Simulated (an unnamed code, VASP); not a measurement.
## Two plane-wave programs on ZnSe

```xyz
4
Lattice="4.0654 0.0000 0.0000 -2.0327 3.5207 0.0000 0.0000 0.0000 18.0125" Properties=species:S:1:pos:R:3 pbc="T T T"
Zn    0.0000    2.3472    4.7562
Zn   -2.0327    3.5207    9.5625
Se    2.0327    1.1736    4.5000
Se    0.0000    2.3472    9.3062
```

Alike in both runs: task single point; functional PBE; dispersion D3(BJ); k mesh 9 × 9 × 1; occupations gaussian, width 0.05 eV; no spin polarisation.

|  | VASP | unnamed code |
| --- | --- | --- |
| version | VASP 6.6.1 | unnamed code |
| potentials or method | VASP PAW PBE potentials, release 64 (Zn, Se), cutoff 400 eV | scalar-relativistic, plane waves, PAW |
| valence electrons in the cell | 36 | 56 |

|  | VASP | unnamed code | unnamed code less VASP |
| --- | --- | --- | --- |
| gap on the k mesh at the Fermi level (eV) | 1.27 | 1.27 | -0.002 |
| least direct gap on the mesh (eV) | 1.27 | 1.27 | -0.002 |
| rms of the force components (eV/Å) | 0.033 | 0.031 | -0.0012 |

VASP's potentials hold 36 valence electrons a cell and the unnamed code's 56, so a difference there can come from the potentials and not from the codes.

Time and hardware:

|  | VASP | unnamed code |
| --- | --- | --- |
| wall time | not given | 6 s |
| run on | 1 core | 1 thread |
| processor | Intel Xeon 6975P-C (Granite Rapids) | Intel Xeon 6975P-C (Granite Rapids) |
| launch command | `mpirun -np 1 vasp_std > vasp.out` | `dft run input.yaml --threads 1 --pin off --max-ram 3072MiB --backend cpu --events-out ev --progress --plain --runs-dir out` |

Each run was timed once on a host shared with other jobs, which can slow it. A time includes anything else that the run computed. The unnamed code was a development build. These times show the scale of the cost.
